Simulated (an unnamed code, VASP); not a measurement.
Eu: VASP beside the unnamed code

```
CELL_PARAMETERS angstrom
-2.27550 2.27550 2.27550
2.27550 -2.27550 2.27550
2.27550 2.27550 -2.27550
ATOMIC_POSITIONS crystal
Eu 0.00000 0.00000 0.00000
```

Alike in both runs: task single point; functional PBE; k mesh 13 × 13 × 13; occupations fermi-dirac, width 0.05 eV; collinear spin.

|  | VASP | unnamed code |
| --- | --- | --- |
| version | VASP 6.6.1 | unnamed code |
| potentials or method | VASP PAW PBE potentials, release 64 (Eu), cutoff 520 eV | all-electron LAPW, scalar-relativistic |

The unnamed code gave:

- pressure (GPa): -1.2
- net moment per atom (μB): 7.35
- size of the moment on the site where the two differ most (μB): 7.17

Q: What did VASP give for the same quantities?

A: Pressure (GPa): -1.5; net moment per atom (μB): 7.35; size of the moment on the site where the two differ most (μB): 6.70.

Site moments also hang on the region over which each program counts them. The unnamed code ran all-electron here, and VASP with PAW potentials.

Neither program's run includes spin-orbit coupling.
